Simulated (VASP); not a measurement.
# WS2 in VASP: settings compared

Aim: see how the results for WS2 move with the level of theory and the settings. Levels: PBEsol, PBE. Tasks: single point.

All numbers are computed with VASP 6.6.1; they aren't measurements. Logs are shortened: lines on timing, memory, paths and dates and some standing lists are left out, and cuts for length are marked.

## 1. The cell of the first run

The cell holds a slab with vacuum, 3 atoms: a = 3.146 Å, b = 3.146 Å, c = 30.833 Å, α = 90.00°, β = 90.00°, γ = 120.00°.

## 2. Single point, PBEsol

Input file INCAR:

```
SYSTEM = WS2
ALGO = Normal
DIPOL = 0.5 0.5 0.292
EDIFF = 1E-6
ENCUT = 400
GGA = PS
GGA_COMPAT = .False.
IDIPOL = 3
ISIF = 2
ISMEAR = -1
LASPH = .True.
LCHARG = .False.
LDIPOL = .True.
LREAL = .False.
LWAVE = .False.
NBANDS = 20
NELM = 120
NELMDL = -8
PREC = Accurate
SIGMA = 0.02
```

Input file KPOINTS:

```
k-points
0
Gamma
  12 12 1
  0 0 0
```

Input file POSCAR:

```
WS2
1.0
    3.1456617491      0.0000000000      0.0000000000
   -1.5728308746      2.7242229865      0.0000000000
    0.0000000000      0.0000000000     30.8325707176
W S
1 2
Direct
    0.3333333333      0.6666666667      0.2918991116
    0.6666666667      0.3333333333      0.3427215721
    0.6666666667      0.3333333333      0.2410766511
```

Potentials or basis: VASP PAW PBE potentials, release 64 (W_sv, S).

On the command line:

```console
$ cat potpaw_PBE.64/W_sv/POTCAR potpaw_PBE.64/S/POTCAR > POTCAR
$ mpirun -np 1 vasp_std > vasp.out
```

OUTCAR:

```text
SYSTEM = WS2
   EDIFF = 1E-6
   ENCUT = 400
   GGA = PS
   ISIF = 2
   ISMEAR = -1
   LASPH = .True.
   LREAL = .False.
   NELM = 120
   NELMDL = -8
   PREC = Accurate

 ion  position               nearest neighbor table
   1  0.333  0.667  0.292-   2 2.40   3 2.40   2 2.40   3 2.40   2 2.40   3 2.40
   2  0.667  0.333  0.343-   1 2.40   1 2.40   1 2.40
   3  0.667  0.333  0.241-   1 2.40   1 2.40   1 2.40

  LATTYP: Found a hexagonal cell.
 ALAT       =     3.1456617491
 C/A-ratio  =     9.8016166953

  Lattice vectors:

 A1 = (   3.1456617491,   0.0000000000,   0.0000000000)
 A2 = (  -1.5728308746,   2.7242229865,   0.0000000000)
 A3 = (   0.0000000000,   0.0000000000,  30.8325707176)

Analysis of symmetry for initial positions (statically):
=====================================================================
 Subroutine PRICEL returns:
 Original cell was already a primitive cell.

 Routine SETGRP: Setting up the symmetry group for a
 hexagonal supercell.

 Subroutine GETGRP returns: Found 12 space group operations
 (whereof  6 operations were pure point group operations)
 out of a pool of 24 trial point group operations.

The static configuration has the point symmetry C_3v.
 The point group associated with its full space group is D_3h.

Analysis of symmetry for dynamics (positions and initial velocities):
=====================================================================
 Subroutine PRICEL returns:
 Original cell was already a primitive cell.

 Routine SETGRP: Setting up the symmetry group for a
 hexagonal supercell.

 Subroutine GETGRP returns: Found 12 space group operations
 (whereof  6 operations were pure point group operations)
 out of a pool of 24 trial point group operations.

The dynamic configuration has the point symmetry C_3v.
 The point group associated with its full space group is D_3h.

 Subroutine INISYM returns: Found 12 space group operations
 (whereof  6 operations are pure point group operations),
 and found     1 'primitive' translations

----------------------------------------------------------------------------------------

                                     Primitive cell

  volume of cell :     264.2192

  direct lattice vectors                    reciprocal lattice vectors
     3.145661749  0.000000000  0.000000000     0.317898134  0.183538573  0.000000000
    -1.572830875  2.724222987  0.000000000     0.000000000  0.367077146  0.000000000
     0.000000000  0.000000000 30.832570718     0.000000000  0.000000000  0.032433235

  length of vectors
     3.145661749  3.145661749 30.832570718     0.367077146  0.367077146  0.032433235

  position of ions in fractional coordinates (direct lattice)
     0.333333333  0.666666667  0.291899112
     0.666666667  0.333333333  0.342721572
     0.666666667  0.333333333  0.241076651

  ion indices of the primitive-cell ions
   primitive index   ion index
                 1           1
                 2           2
                 3           3

----------------------------------------------------------------------------------------

 KPOINTS: k-points

Automatic generation of k-mesh.
 Grid dimensions read from file:
 generate k-points for:   12   12    1

 Generating k-lattice:

  Cartesian coordinates                     Fractional coordinates (reciprocal lattice)
     0.026491511  0.015294881  0.000000000     0.083333333 -0.000000000  0.000000000
     0.000000000  0.030589762  0.000000000     0.000000000  0.083333333  0.000000000
     0.000000000  0.000000000  0.032433235     0.000000000  0.000000000  1.000000000

  Length of vectors
     0.030589762  0.030589762  0.032433235

  Shift w.r.t. Gamma in fractional coordinates (k-lattice)
     0.000000000  0.000000000  0.000000000

 Subroutine IBZKPT returns following result:
 ===========================================

 Found     19 irreducible k-points:

 Following reciprocal coordinates:
            Coordinates               Weight
  0.000000  0.000000  0.000000      1.000000
  0.083333  0.000000  0.000000      6.000000
  0.166667 -0.000000  0.000000      6.000000
  0.250000  0.000000  0.000000      6.000000
  0.333333 -0.000000  0.000000      6.000000
  0.416667 -0.000000  0.000000      6.000000
[... 11 lines left out ...]
  0.333333  0.250000  0.000000     12.000000
  0.333333  0.333333  0.000000      2.000000
   k-points           NKPTS =     19   k-points in BZ     NKDIM =     19   number of bands    NBANDS=     20
   number of dos      NEDOS =    301   number of ions     NIONS =      3
   total plane-waves  NPLWV = 120960
   dimension x,y,z NGX =    24 NGY =   24 NGZ =  210
   dimension x,y,z NGXF=    48 NGYF=   48 NGZF=  420
   ions per type =               1   2
   NGX,Y,Z   is equivalent  to a cutoff of  12.68, 12.68, 11.32 a.u.
   NGXF,Y,Z  is equivalent  to a cutoff of  25.37, 25.37, 22.65 a.u.
 SYSTEM =  WS2
   PREC   = accura    normal or accurate (medium, high low for compatibility)
   ISTART =      0    job   : 0-new  1-cont  2-samecut
   ICHARG =      2    charge: 1-file 2-atom 10-const
   ISPIN  =      1    spin polarized calculation?
   LNONCOLLINEAR =      F non collinear calculations
   LSORBIT =      F    spin-orbit coupling
   LASPH  =      T    aspherical Exc in radial PAW
   ENCUT  =  400.0 eV  29.40 Ry    5.42 a.u.   5.13  5.13 50.28*2*pi/ulx,y,z
   NELM   =    120;   NELMIN=  2; NELMDL= -8     # of ELM steps
   EDIFF  = 0.1E-05   stopping-criterion for ELM
   LREAL  =      F    real-space projection
   EDIFFG = 0.1E-04   stopping-criterion for IOM
   NSW    =      0    number of steps for IOM
   IBRION =     -1    ionic relax: 0-MD 1-quasi-New 2-CG
   NFREE  =      0    steps in history (QN), initial steepest desc. (CG)
   ISIF   =      2    stress and relaxation
   ISYM   =      2    0-nonsym 1-usesym 2-fastsym
   POTIM  = 0.5000    time-step for ionic-motion
   TEBEG  =    0.0;   TEEND  =   0.0 temperature during run
   PSTRESS=    0.0 pullay stress
   NELECT =      26.0000    total number of electrons
   NUPDOWN=      -1.0000    fix difference up-down
   EMIN   =  10.00;   EMAX   =-10.00  energy-range for DOS
   EFERMI =   0.00;   METHOD = LEGACY
   ISMEAR =    -1;   SIGMA  =   0.02  broadening in eV -4-tet -1-fermi 0-gaus
   EFERMI_NEDOS =   21; number of points for ismear=-14 and -15
   IALGO  =     38    algorithm
   IMIX   =      4    mixing-type and parameters
     AMIX     =   0.40;   BMIX     =  1.00
     AMIX_MAG =   1.60;   BMIX_MAG =  1.00
  volume/ion in A,a.u.               =      88.07       594.35
  Fermi-wavevector in a.u.,A,eV,Ry     =   0.755807  1.428269  7.772258  0.571245
  Thomas-Fermi vector in A             =   1.853785
   LORBIT       =      0    0 simple, 1 ext, 2 COOP (PROOUT), +10 PAW based schemes
   GGA     = PS    functional components
   LHFCALC =     F    Hartree Fock is set to
   AEXX    =    0.0000 exact exchange contribution
   IVDW    =     0    specifies the selected vdW correction
   LEPSILON=     F    determine dielectric tensor
   LRPA    =     F    only Hartree local field effects (RPA)
 non-spin polarized calculation
  energy-cutoff  :      400.00
  volume of cell :      264.22
 maximum number of plane-waves:      4835
 NGX is ok and might be reduce to    24
   NGX = 11   NGY = 11   NGZ =101

 dipolmoment           0.000000      0.000000     -0.000002 electrons x Angstroem

 number of electron      25.9999993 magnetization

 dipolmoment           0.000000      0.000000      0.000003 electrons x Angstroem

 Free energy of the ion-electron system (eV)
  ---------------------------------------------------
  ext. energy  EPLUGINS =         0.00000000
  ---------------------------------------------------
  free energy    TOTEN  =       -25.24735285 eV

  energy without entropy =      -25.24735285  energy(sigma->0) =      -25.24735285

 E-fermi :  -2.7531     XC(G=0):  -2.5579

 val. band max:       -3.1982514003   @ k =   0.3333   0.3333   0.0000
 cond. band min:      -1.2567477762   @ k =   0.3333   0.3333   0.0000
 fundamental gap:      1.9415036241
 Fermi energy:        -2.7530671183

 k-point     1 :       0.0000    0.0000    0.0000
  band No.  band energies     occupation
      1     -77.1042      2.00000
      2     -41.3819      2.00000
      3     -41.1871      2.00000
      4     -41.1871      2.00000
      5     -18.0902      2.00000
      6     -16.3970      2.00000
[... 12 lines left out ...]
     19       2.2080      0.00000
     20       2.4508      0.00000

 k-point     2 :       0.0833    0.0000    0.0000
  band No.  band energies     occupation
      1     -77.1029      2.00000
      2     -41.3771      2.00000
      3     -41.2132      2.00000
      4     -41.1931      2.00000
      5     -17.9690      2.00000
      6     -16.3524      2.00000
[... 12 lines left out ...]
     19       2.3493      0.00000
     20       2.6757      0.00000

 k-point     3 :       0.1667   -0.0000    0.0000
  band No.  band energies     occupation
      1     -77.0992      2.00000
      2     -41.3642      2.00000
      3     -41.2842      2.00000
      4     -41.2096      2.00000
      5     -17.6235      2.00000
      6     -16.2254      2.00000
[... 12 lines left out ...]
     19       2.7606      0.00000
     20       3.1210      0.00000

 k-point     4 :       0.2500    0.0000    0.0000
  band No.  band energies     occupation
      1     -77.0942      2.00000
      2     -41.3797      2.00000
      3     -41.3465      2.00000
      4     -41.2320      2.00000
      5     -17.1087      2.00000
      6     -16.0384      2.00000
[... 314 lines left out ...]
 k-point    18 :       0.3333    0.2500    0.0000
  band No.  band energies     occupation
      1     -77.0824      2.00000
      2     -41.5010      2.00000
      3     -41.3871      2.00000
      4     -41.3043      2.00000
      5     -15.5746      2.00000
      6     -15.4621      2.00000
[... 12 lines left out ...]
     19       4.6330      0.00000
     20       5.9887      0.00000

 k-point    19 :       0.3333    0.3333    0.0000
  band No.  band energies     occupation
      1     -77.0817      2.00000
      2     -41.4708      2.00000
      3     -41.4333      2.00000
      4     -41.3019      2.00000
      5     -15.4732      2.00000
      6     -15.4156      2.00000
[... 12 lines left out ...]
     19       3.9971      0.00000
     20       6.1752      0.00000

------------------------ aborting loop because EDIFF is reached ----------------------------------------

 vacuum level on the upper side and lower side of the slab       (xc-potential included)        -0.007        -0.007

  FORCE on cell =-STRESS in cart. coord.  units (eV):
  Direction    XX          YY          ZZ          XY          YZ          ZX
  --------------------------------------------------------------------------------------
  -------------------------------------------------------------------------------------
  Total        0.0386123      0.0386123      0.0365668     -0.0000000      0.0000000      0.0000000
  in kB        0.2341377      0.2341377      0.2217345     -0.0000000      0.0000000      0.0000000
  external PRESSURE =       0.2300033 kB  Pullay stress =       0.0000000 kB

 VOLUME and BASIS-vectors are now :
 -----------------------------------------------------------------------------
  energy-cutoff  :      400.00
  volume of cell :      264.22
      direct lattice vectors                 reciprocal lattice vectors
     3.145661749  0.000000000  0.000000000     0.317898134  0.183538573  0.000000000
    -1.572830875  2.724222987  0.000000000     0.000000000  0.367077146  0.000000000
     0.000000000  0.000000000 30.832570718     0.000000000  0.000000000  0.032433235

 POSITION                                       TOTAL-FORCE (eV/Angst)
 -----------------------------------------------------------------------------------
     -0.00000      1.81615      9.00000         0.000000      0.000000     -0.000000
      1.57283      0.90807     10.56699        -0.000000     -0.000000      0.019544
      1.57283      0.90807      7.43301         0.000000     -0.000000     -0.019544
 -----------------------------------------------------------------------------------
    total drift:                               -0.000000      0.000000      0.000001

  FREE ENERGIE OF THE ION-ELECTRON SYSTEM (eV)
  ---------------------------------------------------
  free  energy   TOTEN  =       -25.2473528465 eV

  energy  without entropy=      -25.2473528465  energy(sigma->0) =      -25.24735285

 vacuum level on the upper side and lower side of the slab         2.500         2.500
```

Wall time 3.6 min (1 thread of Intel Xeon 8259CL, shared host); peak memory 0.34 GiB.

Results:

| Property | Result |
| --- | --- |
| Free energy | -25.2474 eV |
| Largest force | 0.020 eV/Å |
| Band gap on the k mesh | 1.94 eV |

Forces in eV/Å, atoms in the order of the input:
```
W    0.000  0.000  0.000
S    0.000  0.000  0.020
S    0.000  0.000 -0.020
```

Levels at points of the mesh, in eV from the valence-band top:
| k point | band 10 | band 11 | band 12 | band 13 | band 14 | band 15 | band 16 | band 17 |
| --- | --- | --- | --- | --- | --- | --- | --- | --- |
| (0.00, 0.00, 0.00) | -2.20 | -1.57 | -1.57 | -0.13 | 2.99 | 2.99 | 3.17 | 3.17 |
| (0.50, 0.00, 0.00) | -3.44 | -2.19 | -1.19 | -0.97 | 3.01 | 3.43 | 4.09 | 4.86 |

Caveat: the PAW data sets were made with another functional, which shifts forces and pressure a little; spin-orbit coupling is left out, which moves the levels of the heavy elements.

(Part 1 of 2 ends here.)
